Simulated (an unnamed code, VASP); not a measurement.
# Two plane-wave programs on P

The input INCAR:

```
PREC = Accurate
ENCUT = 520
EDIFF = 1E-6
ISMEAR = 0
SIGMA = 0.1
LREAL = False
LASPH = True
NELM = 80
ALGO = Normal
ISIF = 2
LWAVE = False
LCHARG = False
LDIPOL = True
IDIPOL = 3
DIPOL = 0.5 0.5 0.500
GGA = PE
IVDW = 12
NBANDS = 18
```

Contents of KPOINTS:

```
regular mesh
0
Gamma
  6 4 1
```

File POSCAR:

```
P
1.0
    3.3228293948      0.0000000000      0.0000000000
    0.0000000000      4.1648374770      0.0000000000
    0.0000000000      0.0000000000     30.3376758692
P
4
Direct
    0.0000000000      0.5718894421      0.4642550414
    0.5000000000      0.9281105579      0.4642550414
    0.5000000000      0.0718894421      0.5357449586
    0.0000000000      0.4281105579      0.5357449586
```

Input for the unnamed code:

```yaml
crystal:
  lattice:
    - [3.3228294075, 0.0, 0.0]
    - [0.0, 4.1648374809, 0.0]
    - [0.0, 0.0, 30.3376758692]
  atoms:
    - { symbol: P, position: [0.0, 0.5718894431, 0.4642550414] }
    - { symbol: P, position: [0.5, 0.9281105569, 0.4642550414] }
    - { symbol: P, position: [0.5, 0.0718894431, 0.5357449586] }
    - { symbol: P, position: [0.0, 0.4281105569, 0.5357449586] }
  periodic: [true, true, false]
basis:
  ecutwfc: 420
kpoints:
  mp_grid: { grid: [6, 4, 1] }
hamiltonian:
  xc: pbe
  dispersion: d3bj
scf:
  occupations: { method: gaussian, width: 0.1 }
output:
  forces: true
  stress: true
  eigenvalues: true
```

Alike in both runs: task single point; functional PBE; dispersion D3(BJ); k mesh 6 × 4 × 1; occupations gaussian, width 0.1 eV; no spin polarisation.

```csv
,VASP,unnamed code
version,VASP 6.6.1,unnamed code
potentials or method,"VASP PAW PBE potentials, release 64 (P)","scalar-relativistic, plane waves, PAW"
plane-wave cutoff (eV),520,420
valence electrons in the cell,20,20
```

VASP gave:

```
gap on the k mesh at the Fermi level (eV) : 0.32
least direct gap on the mesh (eV)         : 0.32
rms of the force components (eV/Å)        : 0.129
```

Problem. Which values does the unnamed code return?

Solution. gap on the k mesh at the Fermi level (eV): 0.31; least direct gap on the mesh (eV): 0.31; rms of the force components (eV/Å): 0.102.

Atom by atom the forces differ by 0.033 eV/Å (rms over components).

Run times:

|  | unnamed code | VASP |
| --- | --- | --- |
| wall time | 13 s | not given |
| run on | 1 thread | 1 core |
| processor | Intel Xeon at 2.5 GHz (Skylake/Cascade Lake) | Intel Xeon 6975P-C (Granite Rapids) |
| launch command | `dft run input.yaml --threads 1 --pin off --max-ram 2560MiB --backend cpu --events-out ev --progress --plain --runs-dir out` | `mpirun -np 1 vasp_std > vasp.out` |

Each run was timed once on a shared host, so it is rough. A time includes anything else that the run computed. The unnamed code was a development build. These times show the scale of the cost.
